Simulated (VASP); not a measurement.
# Al36O (a cell with a defect) in VASP: settings compared, part 2 of 2

VASP 6.6.1.

### 3 Single point, PBE

INCAR

```
ALGO     = Normal         # electronic algorithm
EDIFF    = 1E-6           # SCF threshold, eV
ENCUT    = 520            # plane-wave cutoff, eV
GGA      = PE             # functional
ISIF     = 2              # what is computed and relaxed
ISMEAR   = 1              # smearing method
LASPH    = T              # aspherical terms in the spheres
LCHARG   = F              # write CHGCAR
LREAL    = Auto         
LWAVE    = F              # write WAVECAR
NBANDS   = 81             # bands
NELM     = 80             # most SCF steps
PREC     = Accurate       # precision mode
SIGMA    = 0.1            # smearing width, eV
```

KPOINTS

```
k-points
0
Gamma
  2 2 2
```

POSCAR

```
Al36O
1.0
    0.0000000000      6.0583944000      6.0583944000
    6.0583944000      0.0000000000      6.0583944000
    8.0778592000      8.0778592000      0.0000000000
Al O
36 1
Direct
    0.0008073096     -0.0007914638     -0.0003557873
    0.0013169331     -0.0002445367      0.2491982653
    0.0007035692     -0.0008620271      0.5001365337
    0.0008504729     -0.0007388921      0.7497863419
   -0.0010541572      0.3304410984      0.0029249705
    0.0026955162      0.3327968381      0.2478214154
    0.0010125620      0.3319581670      0.4998137997
    0.0005009578      0.3304017315      0.7507786221
   -0.0001875084      0.6671993821      0.0002421434
    0.0018036957      0.6665466514      0.2481529388
   -0.0009645295      0.6675901622      0.4980872284
   -0.0013410319      0.6682556850      0.7515141512
    0.3319912616     -0.0026135638      0.0029135195
    0.3343175380      0.0011891765      0.2478061886
    0.3334982615     -0.0005189494      0.4998247555
    0.3319677405     -0.0010670319      0.7507765795
    0.3351807205      0.3336306398     -0.0003861172
    0.3347891976      0.3332567784      0.2469347324
    0.3282307768      0.3267901311      0.4955864420
    0.3268200070      0.3251783179      0.7652732422
    0.3328161501      0.6672506333     -0.0013443537
    0.3318978375      0.6667656038      0.2499589248
    0.3296136514      0.6831959471      0.4951079737
    0.3325984357      0.6679207778      0.7497363287
    0.6687745519     -0.0017923891      0.0002537801
    0.6681115875      0.0002433813      0.2481698988
    0.6690941085     -0.0024815156      0.4981144014
    0.6698141838     -0.0029209884      0.7515283876
    0.6688117730      0.3312421357     -0.0013332121
    0.6683186555      0.3303360375      0.2499911115
    0.6848203049      0.3280011780      0.4951766800
    0.6694867043      0.3310163333      0.7497400425
    0.6678198435      0.6662421978      0.0004985232
    0.6689434910      0.6673679911      0.2492708093
    0.6692647808      0.6677333519      0.4975810918
    0.6676604778      0.6661389526      0.7485433145
    0.4168595396      0.4151547974      0.5637349435
```

Potentials or basis: VASP PAW PBE potentials, release 64 (Al, O).

Command:

```console
> cat potpaw_PBE.64/Al/POTCAR potpaw_PBE.64/O/POTCAR > POTCAR
> mpirun -np 1 vasp_std > vasp.out
```

OUTCAR:

```text
EDIFF = 1E-6
   ENCUT = 520
   GGA = PE
   ISIF = 2
   ISMEAR = 1
   LASPH = T
   LREAL = Auto
   NELM = 80
   PREC = Accurate

 ion  position               nearest neighbor table
   1  0.001  0.999  1.000-  16 2.84   8 2.84  21 2.84  10 2.84  29 2.84  26 2.84   9 2.85  25 2.85
                            13 2.85   5 2.85   4 2.85   2 2.86
   2  0.001  1.000  0.249-   5 2.82  13 2.82  22 2.84  30 2.84  11 2.84  27 2.85  14 2.85   6 2.85
                             1 2.86  26 2.86  10 2.86   3 2.86
   3  0.001  0.999  0.500-  31 2.76  23 2.76  15 2.85   7 2.85   4 2.85  12 2.85  28 2.85  11 2.86
                            27 2.86   2 2.86  14 2.87   6 2.87
[... 899 lines left out ...]
  in kB       12.7517130     12.7520744     15.1748147     13.6237439      0.1358220      0.1446445
  external PRESSURE =      13.5595340 kB  Pullay stress =       0.0000000 kB

 VOLUME and BASIS-vectors are now :
 -----------------------------------------------------------------------------
  energy-cutoff  :      520.00
  volume of cell :      592.98
      direct lattice vectors                 reciprocal lattice vectors
     0.000000000  6.058394400  6.058394400    -0.082530117  0.082530117  0.082530117
     6.058394400  0.000000000  6.058394400     0.082530117 -0.082530117  0.082530117
     8.077859200  8.077859200  0.000000000     0.061897588  0.061897588 -0.061897588

 POSITION                                       TOTAL-FORCE (eV/Angst)
 -----------------------------------------------------------------------------------
     14.12858      8.07988      6.05849         0.000963      0.000361     -0.000535
      8.06990      2.02097      6.06489        -0.002021     -0.002138      0.003340
     10.09320      4.04429      6.05743        -0.002003     -0.000899     -0.003366
     12.11059      6.06182      6.05907        -0.000743      0.000272      0.001767
      2.02557      6.07564      8.05395        -0.001597      0.000224      0.001249
      4.01808      2.01820      2.03255        -0.000308      0.000101     -0.001815
[... 29 lines left out ...]
     10.08236     10.09158      8.08068        -0.001400      0.001496      0.002707
      7.06894      7.07927      5.04067         0.011559      0.000179     -0.006005
 -----------------------------------------------------------------------------------
    total drift:                                0.011119      0.007559      0.007038

  FREE ENERGIE OF THE ION-ELECTRON SYSTEM (eV)
  ---------------------------------------------------
  free  energy   TOTEN  =      -144.6779017903 eV

  energy  without entropy=     -144.6744135873  energy(sigma->0) =     -144.67673906
```

stdout:

```text
POSCAR found type information on POSCAR AlO
 POSCAR found :  2 types and      37 ions
 scaLAPACK will be used
 LDA part: xc-table for (Slater+PW92), standard interpolation
 POSCAR, INCAR and KPOINTS ok, starting setup
 FFT: planning ... GRIDC
 FFT: planning ... GRID_SOFT
 FFT: planning ... GRID
 WAVECAR not read
 entering main loop
```

Wall time 12 min (1 thread of Intel Xeon 6975P-C (Granite Rapids), shared host); peak memory 0.81 GiB.

Results:

```
Free energy            : -144.6779 eV
Pressure               : 1.4 GPa
Largest force          : 0.013 eV/Å
Band gap on the k mesh : zero (bands 57 and 58 overlap by 0.77 eV)
```

Forces on the atoms (eV/Å):
```
Al   0.001  0.000 -0.001
Al  -0.002 -0.002  0.003
Al  -0.002 -0.001 -0.003
Al  -0.001  0.000  0.002
Al  -0.002  0.000  0.001
Al   0.000  0.000 -0.002
Al  -0.003  0.002 -0.001
Al  -0.001  0.003  0.003
Al   0.003 -0.001 -0.001
Al   0.003 -0.001 -0.003
Al   0.001  0.000  0.001
Al  -0.003  0.003  0.000
Al   0.001  0.000  0.000
Al   0.000  0.002 -0.001
Al   0.001 -0.002 -0.002
Al   0.001  0.000  0.003
Al  -0.004  0.000  0.003
Al   0.000  0.004 -0.004
Al  -0.005 -0.004 -0.009
Al   0.003 -0.002 -0.003
Al  -0.001 -0.001 -0.001
Al   0.000  0.000 -0.001
Al   0.008 -0.008  0.005
Al  -0.002  0.000 -0.002
Al   0.000  0.001  0.000
Al  -0.002  0.000 -0.002
Al   0.001  0.002  0.003
Al   0.000 -0.001  0.001
Al   0.000  0.000  0.000
Al   0.002  0.000 -0.002
Al  -0.010  0.006  0.004
Al   0.002 -0.002  0.000
Al   0.001 -0.001  0.004
Al   0.000  0.001  0.004
Al  -0.001  0.000  0.003
Al  -0.001  0.001  0.003
O    0.012  0.000 -0.006
```

Caveat: the k points lie up to 0.45 Å⁻¹ apart, too coarse for converged energies and pressures of a metal.

### 4 Single point, PBEsol

INCAR

```
SYSTEM = Al36O
PREC     = Accurate       ! precision mode
ENCUT    = 520            ! plane-wave cutoff, eV
EDIFF    = 1E-7           ! SCF threshold, eV
ISMEAR   = 1              ! smearing method
SIGMA    = 0.1            ! smearing width, eV
LREAL    = Auto         
LASPH    = .True.         ! aspherical terms in the spheres
NELM     = 60             ! most SCF steps
ALGO     = Normal         ! electronic algorithm
ISIF     = 2              ! what is computed and relaxed
LWAVE    = .False.        ! write WAVECAR
LCHARG   = .False.        ! write CHGCAR
GGA      = PS             ! functional
NBANDS   = 81             ! bands
```

KPOINTS

```
regular mesh
0
Gamma
  2 2 2
  0 0 0
```

POSCAR

```
Al36O
1.0
    0.0000000000      6.0583944000      6.0583944000
    6.0583944000      0.0000000000      6.0583944000
    8.0778592000      8.0778592000      0.0000000000
Al O
36 1
Direct
    0.0008073000     -0.0007914600     -0.0003557800
    0.0013169500     -0.0002445400      0.2491982300
    0.0007034900     -0.0008620300      0.5001365500
    0.0008504700     -0.0007388600      0.7497863300
   -0.0010541600      0.3304411200      0.0029249300
    0.0026955700      0.3327967700      0.2478214200
    0.0010125400      0.3319582100      0.4998137900
    0.0005009700      0.3304017300      0.7507786700
   -0.0001875200      0.6671993200      0.0002421300
    0.0018037300      0.6665466100      0.2481529600
   -0.0009645600      0.6675902700      0.4980871900
   -0.0013409500      0.6682556700      0.7515141200
    0.3319913600     -0.0026135900      0.0029134800
    0.3343175800      0.0011891200      0.2478062000
    0.3334982100     -0.0005189500      0.4998247900
    0.3319676800     -0.0010670500      0.7507766100
    0.3351806800      0.3336307100     -0.0003861200
    0.3347892200      0.3332567700      0.2469347100
    0.3282308300      0.3267901200      0.4955864100
    0.3268199900      0.3251782800      0.7652732800
    0.3328160700      0.6672506400     -0.0013443300
    0.3318978600      0.6667655700      0.2499589100
    0.3296136700      0.6831959400      0.4951080100
    0.3325984400      0.6679208000      0.7497362700
    0.6687745200     -0.0017923900      0.0002537700
    0.6681116800      0.0002433400      0.2481698800
    0.6690941100     -0.0024815800      0.4981144300
    0.6698142300     -0.0029209600      0.7515283200
    0.6688118000      0.3312421200     -0.0013332100
    0.6683186300      0.3303360600      0.2499910700
    0.6848203000      0.3280012200      0.4951766800
    0.6694867000      0.3310163000      0.7497400100
    0.6678198700      0.6662421100      0.0004985400
    0.6689435000      0.6673679700      0.2492708000
    0.6692647800      0.6677334000      0.4975810800
    0.6676604600      0.6661389300      0.7485433800
    0.4168595200      0.4151548000      0.5637349100
```

Command:

```console
> cat potpaw_PBE.64/Al/POTCAR potpaw_PBE.64/O/POTCAR > POTCAR
> mpirun -np 1 vasp_std > vasp.out
```

Run time: 15 min. Hardware: 1 thread of Oxide Virtual Turin-like, shared host; peak memory 0.78 GiB.

Results (log left out):

- Free energy: -157.5755 eV
- Pressure: -0.2 GPa
- Largest force: 0.087 eV/Å
- Band gap on the k mesh: zero (bands 57 and 58 overlap by 0.76 eV)

Forces in eV/Å, atoms in the order of the input:
```
Al   0.001  0.001  0.000
Al  -0.003 -0.003  0.003
Al  -0.001  0.000 -0.003
Al  -0.002  0.000  0.002
Al  -0.003  0.001  0.001
Al   0.000  0.000 -0.002
Al  -0.003  0.002 -0.001
Al  -0.002  0.005  0.008
Al   0.003 -0.002  0.000
Al   0.004 -0.001 -0.003
Al  -0.001  0.005  0.003
Al  -0.009  0.004  0.002
Al   0.002 -0.002 -0.001
Al   0.000  0.002 -0.001
Al   0.001 -0.002 -0.003
Al   0.004 -0.001  0.008
Al  -0.004 -0.001  0.001
Al   0.001  0.004 -0.004
Al   0.047  0.048  0.041
Al  -0.049 -0.053  0.048
Al   0.001 -0.002 -0.001
Al   0.002  0.005 -0.002
Al  -0.044  0.045 -0.047
Al  -0.008 -0.002 -0.003
Al  -0.001  0.002  0.001
Al  -0.002  0.001 -0.003
Al   0.007  0.000  0.005
Al   0.002 -0.007  0.003
Al  -0.001  0.002 -0.001
Al   0.007  0.002 -0.003
Al   0.043 -0.045 -0.048
Al   0.000 -0.008 -0.002
Al   0.001 -0.001  0.006
Al   0.001  0.002 -0.002
Al  -0.003 -0.003 -0.003
Al  -0.002  0.001  0.003
O    0.011 -0.001 -0.004
```

Stress tensor (GPa, compression positive):
```
-0.25  1.35  0.01
 1.35 -0.25  0.01
 0.01  0.01 -0.01
```

Levels at points of the mesh, in eV from the Fermi level:
```csv
k point,band 52,band 53,band 54,band 55,band 56,band 57,band 58,band 59,band 60,band 61
"(0.00, 0.00, 0.00)",-0.99,-0.94,-0.90,-0.65,-0.60,-0.09,0.24,0.28,0.31,0.35
"(0.50, 0.00, 0.00)",-0.81,-0.77,-0.69,-0.63,-0.41,-0.05,-0.04,0.50,0.60,0.68
"(0.00, 0.50, 0.00)",-0.82,-0.77,-0.69,-0.63,-0.41,-0.05,-0.04,0.50,0.60,0.68
"(0.50, 0.50, 0.00)",-0.90,-0.84,-0.73,-0.49,-0.27,0.14,0.21,0.39,0.52,0.54
"(0.00, 0.00, 0.50)",-1.20,-1.01,-0.92,-0.80,-0.73,-0.70,-0.49,-0.47,-0.21,0.04
"(0.50, 0.00, 0.50)",-1.26,-1.06,-0.75,-0.32,-0.14,0.28,0.43,0.47,0.63,0.91
"(0.00, 0.50, 0.50)",-1.26,-1.06,-0.75,-0.32,-0.14,0.28,0.43,0.47,0.63,0.91
"(0.50, 0.50, 0.50)",-0.82,-0.72,-0.40,-0.37,0.01,0.27,0.36,0.61,0.63,0.73
```

Caveat: the k points lie up to 0.45 Å⁻¹ apart, too coarse for converged energies and pressures of a metal; the PAW data sets were made with another functional, which shifts forces and pressure a little.

### 5 Overview

```tsv
level	cell	gap on the mesh (eV)	pressure (GPa)	largest force (eV/Å)
PBE	as given, atomic positions A	none	1.4	0.02
PBE	as given, atomic positions B	none	1.4	0.01
PBEsol	as given, atomic positions B	none	-0.2	0.09
```

Alike in all rows: task single point; potentials or basis VASP PAW PBE potentials, release 64 (Al, O); no spin polarisation; k mesh 2 × 2 × 2; cutoff (eV) 520; smearing methfessel-paxton 0.1 eV.

Caveats: all runs use coarse meshes; the PAW data sets were made with another functional, which shifts forces and pressure a little (at least some runs).

Absolute energies hang on the potentials; compare differences alone.
